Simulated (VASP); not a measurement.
# LaAl3Ag (Cmcm) in VASP: relaxation of cell and atoms with PBE+D3(BJ)

Aim: the relaxation of cell and atoms of LaAl3Ag with PBE+D3(BJ).

Everything below comes from runs of VASP 6.6.1. Logs are shortened: lines on timing, memory, paths and dates and some standing lists are left out, and cuts for length are marked.

## (1) The cell of the first run

Symmetry: Cmcm, No. 63, orthorhombic system. Conventional cell: a = 6.365 Å, b = 10.849 Å, c = 6.147 Å, α = 90.00°, β = 90.00°, γ = 90.00°. Within 4.5 Å of La (site symmetry m2m) lie 13 Al at 3.27 to 4.46 Å and 5 Ag at 3.39 to 3.84 Å and 4 La at 4.43 Å. Within 3.4 Å of Al (site symmetry m2m) lie 1 Ag at 2.55 Å and 4 Al at 2.68 Å and 4 La at 3.27 to 3.32 Å. Within 3.6 Å of Al (site symmetry 2) lie 2 Ag at 2.63 Å and 6 Al at 2.68 to 3.52 Å and 4 La at 3.49 to 3.52 Å. Ag (site symmetry m2m) has 5 Al at 2.55 to 2.63 Å and 2 La at 3.39 Å within 3.4 Å.

## (2) Relaxation of cell and atoms, PBE+D3(BJ)

Contents of INCAR:

```
SYSTEM = LaAl3Ag
ALGO = Normal ; EDIFF = 1E-6
EDIFFG = -0.005 ; ENCUT = 600
GGA = PE ; IBRION = 2
ISIF = 3 ; ISMEAR = 0
IVDW = 12 ; LASPH = .TRUE.
LCHARG = .FALSE. ; LREAL = .FALSE.
LWAVE = .FALSE. ; NELM = 100
NSW = 70 ; PREC = Accurate
SIGMA = 0.1
```

Contents of KPOINTS:

```
k-points
0
G
  6 6 6
  0 0 0
```

Contents of POSCAR:

```
LaAl3Ag
1.0
    3.1824055902     -5.4244970017      0.0000000000
    3.1824055902      5.4244970017      0.0000000000
    0.0000000000      0.0000000000      6.1467066886
La Al Ag
2 6 2
Direct
    0.2430352426      0.7569647574      0.2500000000
    0.7569647574      0.2430352426      0.7500000000
    0.6543490382      0.3456509618      0.2500000000
    0.3456509618      0.6543490382      0.7500000000
    0.7231769739      0.7231769739      0.5000000000
    0.7231769739      0.7231769739      0.0000000000
    0.2768230261      0.2768230261      0.5000000000
    0.2768230261      0.2768230261      0.0000000000
    0.8893899899      0.1106100101      0.2500000000
    0.1106100101      0.8893899899      0.7500000000
```

Potentials or basis: VASP PAW PBE potentials, release 64 (La, Al, Ag).

Launch:

```
> cat potpaw_PBE.64/La/POTCAR potpaw_PBE.64/Al/POTCAR potpaw_PBE.64/Ag/POTCAR > POTCAR
> mpirun -np 1 vasp_std > vasp.out
```

OUTCAR:

```text
SYSTEM = LaAl3Ag
   EDIFF = 1E-6
   EDIFFG = -0.005
   ENCUT = 600
   GGA = PE
   IBRION = 2
   ISIF = 3
   ISMEAR = 0
   IVDW = 12
   LASPH = .TRUE.
   LREAL = .FALSE.
   NELM = 100
   NSW = 70
   PREC = Accurate
 IVDW          = 12

 ion  position               nearest neighbor table
   1  0.243  0.757  0.250-   4 3.27   4 3.27   3 3.32   3 3.32  10 3.39  10 3.39   5 3.49   6 3.49
                             7 3.49   8 3.49   8 3.52   7 3.52   5 3.52   6 3.52   9 3.56   9 3.56
   2  0.757  0.243  0.750-   3 3.27   3 3.27   4 3.32   4 3.32   9 3.39   9 3.39   5 3.49   6 3.49
                             7 3.49   8 3.49   8 3.52   7 3.52   5 3.52   6 3.52  10 3.56  10 3.56
   3  0.654  0.346  0.250-   9 2.55   6 2.68   7 2.68   8 2.68   5 2.68   2 3.27   2 3.27   1 3.32
                             1 3.32
   4  0.346  0.654  0.750-  10 2.55   6 2.68   7 2.68   8 2.68   5 2.68   1 3.27   1 3.27   2 3.32
                             2 3.32
   5  0.723  0.723  0.500-   9 2.63  10 2.63   3 2.68   4 2.68   7 2.84   6 3.07   6 3.07   2 3.49
                             1 3.49   2 3.52   1 3.52
   6  0.723  0.723  0.000-   9 2.63  10 2.63   3 2.68   4 2.68   8 2.84   5 3.07   5 3.07   2 3.49
                             1 3.49   2 3.52   1 3.52
   7  0.277  0.277  0.500-   9 2.63  10 2.63   3 2.68   4 2.68   5 2.84   8 3.07   8 3.07   2 3.49
                             1 3.49   1 3.52   2 3.52
   8  0.277  0.277  0.000-   9 2.63  10 2.63   3 2.68   4 2.68   6 2.84   7 3.07   7 3.07   2 3.49
                             1 3.49   1 3.52   2 3.52
   9  0.889  0.111  0.250-   3 2.55   5 2.63   6 2.63   7 2.63   8 2.63   2 3.39   2 3.39   1 3.56
                             1 3.56
  10  0.111  0.889  0.750-   4 2.55   5 2.63   6 2.63   7 2.63   8 2.63   1 3.39   1 3.39   2 3.56
                             2 3.56

  LATTYP: Found a base centered orthorhombic cell.
 ALAT       =     6.3648111804
 B/A-ratio  =     1.7045272351
 C/A-ratio  =     0.9657327632

  Lattice vectors:

 A1 = (   3.1824055902,  -5.4244970017,   0.0000000000)
 A2 = (   3.1824055902,   5.4244970017,   0.0000000000)
 A3 = (   0.0000000000,   0.0000000000,   6.1467066886)

Analysis of symmetry for initial positions (statically):
=====================================================================
 Subroutine PRICEL returns:
 Original cell was already a primitive cell.

 Routine SETGRP: Setting up the symmetry group for a
 base centered orthorhombic supercell.

 Subroutine GETGRP returns: Found  8 space group operations
 (whereof  4 operations were pure point group operations)
 out of a pool of  8 trial point group operations.

The static configuration has the point symmetry C_2h.
 The point group associated with its full space group is D_2h.

Analysis of symmetry for dynamics (positions and initial velocities):
=====================================================================
 Subroutine PRICEL returns:
 Original cell was already a primitive cell.

 Routine SETGRP: Setting up the symmetry group for a
 base centered orthorhombic supercell.

 Subroutine GETGRP returns: Found  8 space group operations
 (whereof  4 operations were pure point group operations)
 out of a pool of  8 trial point group operations.

The dynamic configuration has the point symmetry C_2h.
 The point group associated with its full space group is D_2h.

 Subroutine INISYM returns: Found  8 space group operations
 (whereof  4 operations are pure point group operations),
 and found     1 'primitive' translations

----------------------------------------------------------------------------------------

                                     Primitive cell

  volume of cell :     212.2206

  direct lattice vectors                    reciprocal lattice vectors
     3.182405590 -5.424497002  0.000000000     0.157113852 -0.092174445  0.000000000
     3.182405590  5.424497002  0.000000000     0.157113852  0.092174445  0.000000000
     0.000000000  0.000000000  6.146706689     0.000000000  0.000000000  0.162688745

  length of vectors
     6.289107493  6.289107493  6.146706689     0.182156226  0.182156226  0.162688745

  position of ions in fractional coordinates (direct lattice)
     0.243035243  0.756964757  0.250000000
     0.756964757  0.243035243  0.750000000
     0.654349038  0.345650962  0.250000000
     0.345650962  0.654349038  0.750000000
     0.723176974  0.723176974  0.500000000
     0.723176974  0.723176974  0.000000000
     0.276823026  0.276823026  0.500000000
     0.276823026  0.276823026  0.000000000
     0.889389990  0.110610010  0.250000000
     0.110610010  0.889389990  0.750000000

  ion indices of the primitive-cell ions
   primitive index   ion index
                 1           1
                 2           2
                 3           3
                 4           4
                 5           5
                 6           6
                 7           7
                 8           8
                 9           9
                10          10

----------------------------------------------------------------------------------------

 KPOINTS: k-points

Automatic generation of k-mesh.
 Grid dimensions read from file:
 generate k-points for:    6    6    6

 Generating k-lattice:

  Cartesian coordinates                     Fractional coordinates (reciprocal lattice)
     0.026185642 -0.015362407  0.000000000     0.166666667  0.000000000  0.000000000
     0.026185642  0.015362407  0.000000000     0.000000000  0.166666667  0.000000000
     0.000000000  0.000000000  0.027114791     0.000000000  0.000000000  0.166666667

  Length of vectors
     0.030359371  0.030359371  0.027114791

  Shift w.r.t. Gamma in fractional coordinates (k-lattice)
     0.000000000  0.000000000  0.000000000

 Subroutine IBZKPT returns following result:
 ===========================================

 Found     52 irreducible k-points:

 Following reciprocal coordinates:
            Coordinates               Weight
  0.000000  0.000000  0.000000      1.000000
  0.166667  0.000000  0.000000      4.000000
  0.333333  0.000000  0.000000      4.000000
  0.500000  0.000000  0.000000      2.000000
  0.166667  0.166667  0.000000      2.000000
  0.333333  0.166667  0.000000      4.000000
[... 16 lines left out ...]
  0.333333  0.333333  0.166667      4.000000
  0.500000  0.333333  0.166667      8.000000
 [... further k-points ...]
   k-points           NKPTS =     52   k-points in BZ     NKDIM =     52   number of bands    NBANDS=     37
   number of dos      NEDOS =    301   number of ions     NIONS =     10
   total plane-waves  NPLWV = 125000
   dimension x,y,z NGX =    50 NGY =   50 NGZ =   50
   dimension x,y,z NGXF=   100 NGYF=  100 NGZF=  100
   ions per type =               2   6   2
   NGX,Y,Z   is equivalent  to a cutoff of  13.22, 13.22, 13.52 a.u.
   NGXF,Y,Z  is equivalent  to a cutoff of  26.43, 26.43, 27.05 a.u.
 SYSTEM =  LaAl3Ag
   PREC   = accura    normal or accurate (medium, high low for compatibility)
   ISTART =      0    job   : 0-new  1-cont  2-samecut
   ICHARG =      2    charge: 1-file 2-atom 10-const
   ISPIN  =      1    spin polarized calculation?
   LNONCOLLINEAR =      F non collinear calculations
   LSORBIT =      F    spin-orbit coupling
   LASPH  =      T    aspherical Exc in radial PAW
   ENCUT  =  600.0 eV  44.10 Ry    6.64 a.u.  12.56 12.56 12.28*2*pi/ulx,y,z
   NELM   =    100;   NELMIN=  2; NELMDL= -5     # of ELM steps
   EDIFF  = 0.1E-05   stopping-criterion for ELM
   LREAL  =      F    real-space projection
   EDIFFG = -.5E-02   stopping-criterion for IOM
   NSW    =     70    number of steps for IOM
   IBRION =      2    ionic relax: 0-MD 1-quasi-New 2-CG
   NFREE  =      1    steps in history (QN), initial steepest desc. (CG)
   ISIF   =      3    stress and relaxation
   ISYM   =      2    0-nonsym 1-usesym 2-fastsym
   POTIM  = 0.5000    time-step for ionic-motion
   TEBEG  =    0.0;   TEEND  =   0.0 temperature during run
   PSTRESS=    0.0 pullay stress
   NELECT =      62.0000    total number of electrons
   NUPDOWN=      -1.0000    fix difference up-down
   EMIN   =  10.00;   EMAX   =-10.00  energy-range for DOS
   EFERMI =   0.00;   METHOD = LEGACY
   ISMEAR =     0;   SIGMA  =   0.10  broadening in eV -4-tet -1-fermi 0-gaus
   EFERMI_NEDOS =   21; number of points for ismear=-14 and -15
   IALGO  =     38    algorithm
   IMIX   =      4    mixing-type and parameters
     AMIX     =   0.40;   BMIX     =  1.00
     AMIX_MAG =   1.60;   BMIX_MAG =  1.00
  volume/ion in A,a.u.               =      21.22       143.21
  Fermi-wavevector in a.u.,A,eV,Ry     =   1.086283  2.052777 16.055015  1.180010
  Thomas-Fermi vector in A             =   2.222416
   LORBIT       =      0    0 simple, 1 ext, 2 COOP (PROOUT), +10 PAW based schemes
   GGA     = PE    functional components
   LHFCALC =     F    Hartree Fock is set to
   AEXX    =    0.0000 exact exchange contribution
   IVDW    =    12    specifies the selected vdW correction
   LEPSILON=     F    determine dielectric tensor
   LRPA    =     F    only Hartree local field effects (RPA)
 conjugate gradient relaxation of ions
 non-spin polarized calculation
 Gauss-broadening in eV      SIGMA  =   0.10
  energy-cutoff  :      600.00
  volume of cell :      212.22
 maximum number of plane-waves:      7113
   NGX = 25   NGY = 25   NGZ = 25

--------------------------------------- Ionic step        1  -------------------------------------------

 number of electron      62.0000004 magnetization

 Free energy of the ion-electron system (eV)
  ---------------------------------------------------
  ext. energy  EPLUGINS =         0.00000000
  ---------------------------------------------------
  free energy    TOTEN  =       -42.13250245 eV

  energy without entropy =      -42.11687235  energy(sigma->0) =      -42.12468740

------------------------ aborting loop because EDIFF is reached ----------------------------------------

 Edisp (eV)   -3.78620

 E8    (eV) :    -1.8142
[... 129 lines left out ...]
  FREE ENERGIE OF THE ION-ELECTRON SYSTEM (eV)
  ---------------------------------------------------
  free  energy   TOTEN  =       -45.9982188014 eV

  energy  without entropy=      -45.9835371659  energy(sigma->0) =      -45.99087798

[... ionic steps 4 to 20 ...]

--------------------------------------- Ionic step       21  -------------------------------------------

 number of electron      61.9999994 magnetization

------------------------ aborting loop because EDIFF is reached ----------------------------------------
[... 91 lines left out ...]
--------------------------------------- Ionic step       23  -------------------------------------------

 number of electron      61.9999994 magnetization

 Free energy of the ion-electron system (eV)
  ---------------------------------------------------
  ext. energy  EPLUGINS =         0.00000000
  ---------------------------------------------------
  free energy    TOTEN  =       -42.05509505 eV

  energy without entropy =      -42.04053555  energy(sigma->0) =      -42.04781530

 E-fermi :   8.0189     XC(G=0): -10.3662

 val. band max:        7.9826696571   @ k =   0.5000   0.1667   0.1667
 cond. band min:       8.0361965100   @ k =   0.5000   0.5000   0.5000
 fundamental gap:      0.0535268529
 Fermi energy:         8.0188983352

 k-point     1 :       0.0000    0.0000    0.0000
  band No.  band energies     occupation
      1     -24.4982      2.00000
      2     -24.4759      2.00000
      3      -8.3632      2.00000
      4      -8.3317      2.00000
      5      -8.3196      2.00000
      6      -8.2686      2.00000
[... 949 lines left out ...]
     36       9.6984      0.00000
     37       9.7658      0.00000

 [... further k-points ...]

------------------------ aborting loop because EDIFF is reached ----------------------------------------

 Edisp (eV)   -3.94405

 E8    (eV) :    -1.8901
[... 33 lines left out ...]
  FREE ENERGIE OF THE ION-ELECTRON SYSTEM (eV)
  ---------------------------------------------------
  free  energy   TOTEN  =       -45.9991419634 eV

  energy  without entropy=      -45.9845824643  energy(sigma->0) =      -45.99186221

 reached required accuracy - stopping structural energy minimisation
```

It took 1.6 h on 1 thread of Intel Xeon Platinum 8488C (Sapphire Rapids), shared host; peak memory 0.72 GiB.

Results:

| Quantity | Value |
| --- | --- |
| Free energy | -45.9991 eV |
| Relaxed volume | 20.39 Å³/atom |
| Relaxed cell | a = 6.208 Å, b = 6.208 Å, c = 6.056 Å, α = 90.00°, β = 90.00°, γ = 119.09° |
| Space group after relaxing (to 0.1 Å) | Cmcm (No. 63) |
| Energy gained by relaxing | 8.0 meV/atom |
| Ionic steps | 23 |
| Pressure after relaxing | 0.0 GPa |
| Band gap on the k mesh | zero (bands 31 and 32 overlap by 1.41 eV) |
| Dispersion energy per atom | -0.394 eV |

Forces on the atoms (eV/Å):
```
La   0.000 -0.002  0.000
La   0.000  0.002  0.000
Al   0.000  0.002  0.000
Al   0.000 -0.002  0.000
Al  -0.002  0.000  0.000
Al  -0.002  0.000  0.000
Al   0.002  0.000  0.000
Al   0.002  0.000  0.000
Ag   0.000 -0.001  0.000
Ag   0.000  0.001  0.000
```

Step by step:
| step | energy change (eV) | largest force (eV/Å) | pressure (GPa) | volume (Å³) |
| --- | --- | --- | --- | --- |
| 1 | 0.0000 | 0.0056 | -3.01 | 212.22 |
| 2 | -0.0600 | 0.0560 | 1.66 | 200.21 |
| 3 | -0.0795 | 0.0355 | -0.01 | 204.05 |
| 4 | -0.0795 | 0.0364 | 0.07 | 203.89 |
| 5 | -0.0797 | 0.0225 | -0.04 | 204.15 |
| 6 | -0.0797 | 0.0146 | -0.10 | 204.29 |
| 7 | -0.0799 | 0.0135 | -0.05 | 204.19 |
| 8 | -0.0799 | 0.0182 | -0.05 | 204.13 |
| 9 | -0.0799 | 0.0271 | 0.01 | 204.01 |
| 10 | -0.0799 | 0.0202 | -0.03 | 204.09 |
| 11 | -0.0800 | 0.0147 | 0.01 | 203.99 |
| 12 | -0.0800 | 0.0104 | 0.05 | 203.91 |
| 13 | -0.0800 | 0.0098 | 0.04 | 203.93 |
| 14 | -0.0801 | 0.0190 | 0.00 | 204.02 |
| 15 | -0.0800 | 0.0374 | -0.06 | 204.18 |
| 16 | -0.0801 | 0.0244 | -0.01 | 204.06 |
| 17 | -0.0802 | 0.0195 | -0.02 | 204.07 |
| 18 | -0.0803 | 0.0092 | -0.04 | 204.09 |
| 19 | -0.0802 | 0.0281 | -0.06 | 204.13 |
| 20 | -0.0803 | 0.0146 | -0.04 | 204.10 |
| 21 | -0.0803 | 0.0121 | -0.02 | 204.04 |
| 22 | -0.0804 | 0.0062 | 0.05 | 203.88 |
| 23 | -0.0804 | 0.0024 | 0.02 | 203.94 |

Final structure:
```
La Al Ag
1.0
     3.14661   -5.35103    0.00000
     3.14661    5.35103    0.00000
     0.00000    0.00000    6.05608
La Al Ag
2 6 2
Direct
  0.24245 0.75755 0.25000
  0.75755 0.24245 0.75000
  0.65579 0.34421 0.25000
  0.34421 0.65579 0.75000
  0.72121 0.72121 0.50000
  0.72121 0.72121 0.00000
  0.27879 0.27879 0.50000
  0.27879 0.27879 0.00000
  0.89089 0.10911 0.25000
  0.10911 0.89089 0.75000
```

Caveat: spin-orbit coupling is left out, which moves the levels of the heavy elements.

The gap in the log of VASP goes by the Fermi energy; the results here count the filled bands.